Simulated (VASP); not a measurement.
# MgO (Fm-3m) in VASP: vibrations by perturbation theory with PBE

Aim: the vibrations by perturbation theory of MgO with PBE.

Everything below comes from runs of VASP 6.6.1. Logs are shortened: lines on timing, memory, paths and dates and some standing lists are left out, and cuts for length are marked.

## 1. The cell of the first run

The structure is cubic, space group Fm-3m (No. 225). Conventional cell: a = 4.255 Å, b = 4.255 Å, c = 4.255 Å, α = 90.00°, β = 90.00°, γ = 90.00°. Within 2.8 Å of Mg (site symmetry m-3m) lie 6 O at 2.13 Å. Within 2.8 Å of O (site symmetry m-3m) lie 6 Mg at 2.13 Å.

## 2. Vibrations by perturbation theory, PBE

INCAR reads:

```
PREC = Accurate
ENCUT = 600
EDIFF = 1E-8
ISMEAR = 0
SIGMA = 0.01
LREAL = False
LASPH = True
NELM = 120
ALGO = Normal
ISIF = 2
LWAVE = False
LCHARG = True
GGA = PE
IBRION = 8
NSW = 1
GGA_COMPAT = False
```

KPOINTS reads:

```
Automatic mesh
0
Gamma
  8 8 8
```

POSCAR reads:

```
MgO
1.0
    0.0000000000      2.1275000000      2.1275000000
    2.1275000000      0.0000000000      2.1275000000
    2.1275000000      2.1275000000      0.0000000000
Mg O
1 1
Direct
    0.0000000000      0.0000000000      0.0000000000
    0.5000000000      0.5000000000      0.5000000000
```

Potentials or basis: VASP PAW PBE potentials, release 64 (Mg, O).

The run is started by

```
cat potpaw_PBE.64/Mg/POTCAR potpaw_PBE.64/O/POTCAR > POTCAR
mpirun -np 1 vasp_std > vasp.out
```

OUTCAR:

```text
PREC = Accurate
   ENCUT = 600
   EDIFF = 1E-8
   ISMEAR = 0
   LREAL = False
   LASPH = True
   NELM = 120
   ISIF = 2
   GGA = PE
   IBRION = 8
   NSW = 1

 ion  position               nearest neighbor table
   1  0.000  0.000  0.000-   2 2.13   2 2.13   2 2.13   2 2.13   2 2.13   2 2.13
   2  0.500  0.500  0.500-   1 2.13   1 2.13   1 2.13   1 2.13   1 2.13   1 2.13

  LATTYP: Found a face centered cubic cell.
 ALAT       =     4.2550000000

  Lattice vectors:

 A1 = (   0.0000000000,   2.1275000000,   2.1275000000)
 A2 = (   2.1275000000,   0.0000000000,   2.1275000000)
 A3 = (   2.1275000000,   2.1275000000,   0.0000000000)

Analysis of symmetry for initial positions (statically):
=====================================================================
 Subroutine PRICEL returns:
 Original cell was already a primitive cell.

 Routine SETGRP: Setting up the symmetry group for a
 face centered cubic supercell.

 Subroutine GETGRP returns: Found 48 space group operations
 (whereof 48 operations were pure point group operations)
 out of a pool of 48 trial point group operations.

The static configuration has the point symmetry O_h .

Analysis of symmetry for dynamics (positions and initial velocities):
=====================================================================
 Subroutine PRICEL returns:
 Original cell was already a primitive cell.

 Routine SETGRP: Setting up the symmetry group for a
 face centered cubic supercell.

 Subroutine GETGRP returns: Found 48 space group operations
 (whereof 48 operations were pure point group operations)
 out of a pool of 48 trial point group operations.

The dynamic configuration has the point symmetry O_h .

 Subroutine INISYM returns: Found 48 space group operations
 (whereof 48 operations are pure point group operations),
 and found     1 'primitive' translations

----------------------------------------------------------------------------------------

                                     Primitive cell

  volume of cell :      19.2592

  direct lattice vectors                    reciprocal lattice vectors
     0.000000000  2.127500000  2.127500000    -0.235017626  0.235017626  0.235017626
     2.127500000  0.000000000  2.127500000     0.235017626 -0.235017626  0.235017626
     2.127500000  2.127500000  0.000000000     0.235017626  0.235017626 -0.235017626

  length of vectors
     3.008739354  3.008739354  3.008739354     0.407062469  0.407062469  0.407062469

  position of ions in fractional coordinates (direct lattice)
     0.000000000  0.000000000  0.000000000
     0.500000000  0.500000000  0.500000000

  ion indices of the primitive-cell ions
   primitive index   ion index
                 1           1
                 2           2

----------------------------------------------------------------------------------------

 KPOINTS: Automatic mesh

Automatic generation of k-mesh.
 Grid dimensions read from file:
 generate k-points for:    8    8    8

 Generating k-lattice:

  Cartesian coordinates                     Fractional coordinates (reciprocal lattice)
    -0.029377203  0.029377203  0.029377203     0.125000000  0.000000000  0.000000000
     0.029377203 -0.029377203  0.029377203     0.000000000  0.125000000  0.000000000
     0.029377203  0.029377203 -0.029377203     0.000000000  0.000000000  0.125000000

  Length of vectors
     0.050882809  0.050882809  0.050882809

  Shift w.r.t. Gamma in fractional coordinates (k-lattice)
     0.000000000  0.000000000  0.000000000

 Subroutine IBZKPT returns following result:
 ===========================================

 Found     29 irreducible k-points:

 Following reciprocal coordinates:
            Coordinates               Weight
  0.000000  0.000000  0.000000      1.000000
  0.125000  0.000000  0.000000      8.000000
  0.250000  0.000000  0.000000      8.000000
  0.375000  0.000000  0.000000      8.000000
  0.500000  0.000000  0.000000      4.000000
  0.125000  0.125000  0.000000      6.000000
[... 16 lines left out ...]
  0.500000  0.250000  0.125000     48.000000
 -0.375000  0.250000  0.125000     24.000000
 [... further k-points ...]
   k-points           NKPTS =     29   k-points in BZ     NKDIM =     29   number of bands    NBANDS=      8
   number of dos      NEDOS =    301   number of ions     NIONS =      2
   total plane-waves  NPLWV =  13824
   dimension x,y,z NGX =    24 NGY =   24 NGZ =   24
   dimension x,y,z NGXF=    48 NGYF=   48 NGZF=   48
   ions per type =               1   1
   NGX,Y,Z   is equivalent  to a cutoff of  13.26, 13.26, 13.26 a.u.
   NGXF,Y,Z  is equivalent  to a cutoff of  26.52, 26.52, 26.52 a.u.
 SYSTEM =  unknown system
   PREC   = accura    normal or accurate (medium, high low for compatibility)
   ISTART =      0    job   : 0-new  1-cont  2-samecut
   ICHARG =      2    charge: 1-file 2-atom 10-const
   ISPIN  =      1    spin polarized calculation?
   LNONCOLLINEAR =      F non collinear calculations
   LSORBIT =      F    spin-orbit coupling
   LASPH  =      T    aspherical Exc in radial PAW
   ENCUT  =  600.0 eV  44.10 Ry    6.64 a.u.   6.01  6.01  6.01*2*pi/ulx,y,z
   NELM   =    120;   NELMIN=  2; NELMDL= -5     # of ELM steps
   EDIFF  = 0.1E-07   stopping-criterion for ELM
   LREAL  =      F    real-space projection
   EDIFFG = 0.1E-06   stopping-criterion for IOM
   NSW    =      1    number of steps for IOM
   IBRION =      8    ionic relax: 0-MD 1-quasi-New 2-CG
   NFREE  =      0    steps in history (QN), initial steepest desc. (CG)
   ISIF   =      2    stress and relaxation
   ISYM   =      2    0-nonsym 1-usesym 2-fastsym
   POTIM  = 0.5000    time-step for ionic-motion
   TEBEG  =    0.0;   TEEND  =   0.0 temperature during run
   PSTRESS=    0.0 pullay stress
   NELECT =       8.0000    total number of electrons
   NUPDOWN=      -1.0000    fix difference up-down
   EMIN   =  10.00;   EMAX   =-10.00  energy-range for DOS
   EFERMI =   0.00;   METHOD = LEGACY
   ISMEAR =     0;   SIGMA  =   0.01  broadening in eV -4-tet -1-fermi 0-gaus
   EFERMI_NEDOS =   21; number of points for ismear=-14 and -15
   IALGO  =     38    algorithm
   IMIX   =      4    mixing-type and parameters
     AMIX     =   0.40;   BMIX     =  1.00
     AMIX_MAG =   1.60;   BMIX_MAG =  1.00
  volume/ion in A,a.u.               =       9.63        64.98
  Fermi-wavevector in a.u.,A,eV,Ry     =   1.221496  2.308292 20.300595  1.492052
  Thomas-Fermi vector in A             =   2.356676
   LORBIT       =      0    0 simple, 1 ext, 2 COOP (PROOUT), +10 PAW based schemes
   GGA     = PE    functional components
   LHFCALC =     F    Hartree Fock is set to
   AEXX    =    0.0000 exact exchange contribution
   IVDW    =     0    specifies the selected vdW correction
   LEPSILON=     F    determine dielectric tensor
   LRPA    =     F    only Hartree local field effects (RPA)
 non-spin polarized calculation
 Gauss-broadening in eV      SIGMA  =   0.01
  energy-cutoff  :      600.00
  volume of cell :       19.26
 maximum number of plane-waves:       660
   NGX = 13   NGY = 13   NGZ = 13

--------------------------------------- Ionic step        1  -------------------------------------------

 number of electron       8.0000004 magnetization

 Free energy of the ion-electron system (eV)
  ---------------------------------------------------
  ext. energy  EPLUGINS =         0.00000000
  ---------------------------------------------------
  free energy    TOTEN  =       -11.91482604 eV

  energy without entropy =      -11.91482604  energy(sigma->0) =      -11.91482604

 E-fermi :   3.0414     XC(G=0): -10.9350

 val. band max:        2.9601304536   @ k =   0.0000   0.0000   0.0000
 cond. band min:       7.3975310848   @ k =   0.0000   0.0000   0.0000
 fundamental gap:      4.4374006313
 Fermi energy:         3.0413536406

 k-point     1 :       0.0000    0.0000    0.0000
  band No.  band energies     occupation
      1     -14.1492      2.00000
      2       2.9601      2.00000
      3       2.9601      2.00000
      4       2.9601      2.00000
      5       7.3975      0.00000
      6      18.5897      0.00000
      7      18.5897      0.00000
      8      18.5897      0.00000
[... 243 lines left out ...]
 k-point    24 :      -0.3750    0.2500    0.1250
  band No.  band energies     occupation
      1     -12.7976      2.00000
      2      -0.9221      2.00000
      3       1.0931      2.00000
      4       2.0139      2.00000
      5      12.4189      0.00000
      6      14.8633      0.00000
      7      16.1342      0.00000
      8      19.4892      0.00000

 [... further k-points ...]

------------------------ aborting loop because EDIFF is reached ----------------------------------------

  FORCE on cell =-STRESS in cart. coord.  units (eV):
  Direction    XX          YY          ZZ          XY          YZ          ZX
  --------------------------------------------------------------------------------------
  -------------------------------------------------------------------------------------
  Total       -0.1320386     -0.1320386     -0.1320386      0.0000000      0.0000000      0.0000000
  in kB      -10.9843116    -10.9843116    -10.9843116      0.0000000      0.0000000      0.0000000
  external PRESSURE =     -10.9843116 kB  Pullay stress =       0.0000000 kB

 VOLUME and BASIS-vectors are now :
 -----------------------------------------------------------------------------
  energy-cutoff  :      600.00
  volume of cell :       19.26
      direct lattice vectors                 reciprocal lattice vectors
     0.000000000  2.127500000  2.127500000    -0.235017626  0.235017626  0.235017626
     2.127500000  0.000000000  2.127500000     0.235017626 -0.235017626  0.235017626
     2.127500000  2.127500000  0.000000000     0.235017626  0.235017626 -0.235017626

 POSITION                                       TOTAL-FORCE (eV/Angst)
 -----------------------------------------------------------------------------------
      0.00000      0.00000      0.00000        -0.000000     -0.000000     -0.000000
      2.12750      2.12750      2.12750         0.000000      0.000000      0.000000
 -----------------------------------------------------------------------------------
    total drift:                               -0.000000     -0.000000      0.000000

  FREE ENERGIE OF THE ION-ELECTRON SYSTEM (eV)
  ---------------------------------------------------
  free  energy   TOTEN  =       -11.9148260383 eV

  energy  without entropy=      -11.9148260383  energy(sigma->0) =      -11.91482604

[... ionic steps 2 to 3 ...]

--------------------------------------- Ionic step        4  -------------------------------------------

------------------------ aborting loop because EDIFF is reached ----------------------------------------

[... ionic steps 5 to 6 ...]

--------------------------------------- Ionic step        7  -------------------------------------------

 Free energy of the ion-electron system (eV)
  ---------------------------------------------------
  ---------------------------------------------------
  free energy    TOTEN  =        -0.36052327 eV

  energy without entropy =       -0.36052327

------------------------ aborting loop because EDIFF is reached ----------------------------------------

 INTERNAL STRAIN TENSOR  FOR ION    2  DIRECTION 1   (eV/Angst):
 -----------------------------------------------------------------------------
    -0.00517 -0.00000  0.00000
    -0.00000  0.00698  0.00000
     0.00000  0.00000  0.00698

 INTERNAL STRAIN TENSOR FOR ION    2 for displacements in x,y,z  (eV/Angst):
          X           Y           Z          XY          YZ          ZX
  --------------------------------------------------------------------------------
  x     0.00000     0.00000     0.00000     0.00000     0.00000     0.00000
  y     0.00000     0.00000     0.00000     0.00000     0.00000     0.00000
  z     0.00000     0.00000     0.00000     0.00000     0.00000     0.00000

 SECOND DERIVATIVES (NOT SYMMETRIZED)
 ------------------------------------
               1X          1Y          1Z          2X          2Y          2Z
  1X    -4.765247    0.000000    0.000000    4.765247    0.000000    0.000000
  1Y     0.000000   -4.765247    0.000000    0.000000    4.765247    0.000000
  1Z     0.000000    0.000000   -4.765247    0.000000    0.000000    4.765247
  2X     4.782639    0.000000    0.000000   -4.782639    0.000000    0.000000
  2Y     0.000000    4.782639    0.000000    0.000000   -4.782639    0.000000
  2Z     0.000000    0.000000    4.782639    0.000000    0.000000   -4.782639

 Eigenvectors and eigenvalues of the dynamical matrix
 ----------------------------------------------------

   1 f  =   10.998733 THz    69.107078 2PiTHz  366.878245 cm-1    45.487085 meV
             X         Y         Z           dx          dy          dz
      0.000000  0.000000  0.000000     0.000000    0.629366    0.000000
      2.127500  2.127500  2.127500     0.000000   -0.777109    0.000000
[... 21 lines left out ...]
   6 f/i=    0.009799 THz     0.061570 2PiTHz    0.326866 cm-1     0.040526 meV
             X         Y         Z           dx          dy          dz
      0.000000  0.000000  0.000000     0.000000    0.000000    0.777109
      2.127500  2.127500  2.127500     0.000000    0.000000    0.629366

--------------------------------------------------------------------------------------------------------

 ELASTIC MODULI CONTR FROM IONIC RELAXATION (kBar)
 Direction    XX          YY          ZZ          XY          YZ          ZX
 --------------------------------------------------------------------------------
 XX           0.0000      0.0000      0.0000      0.0000      0.0000      0.0000
 YY           0.0000      0.0000      0.0000      0.0000      0.0000      0.0000
 ZZ           0.0000      0.0000      0.0000      0.0000      0.0000      0.0000
 XY           0.0000      0.0000      0.0000      0.0000      0.0000      0.0000
 YZ           0.0000      0.0000      0.0000      0.0000      0.0000      0.0000
 ZX           0.0000      0.0000      0.0000      0.0000      0.0000      0.0000
 --------------------------------------------------------------------------------
```

It took 39 s on 1 thread of Intel Xeon 8481C, shared host; peak memory 0.17 GiB.

What came out:

- Highest phonon frequency at Γ, LO-TO splitting left out: 367 cm⁻¹

Phonon frequencies in cm⁻¹ (negative: imaginary):
```csv
q point,frequencies
"(0.000, 0.000, 0.000)",0 0 0 367 367 367
```

Caveat: the cell stands under pressure or tension, which shifts response properties.
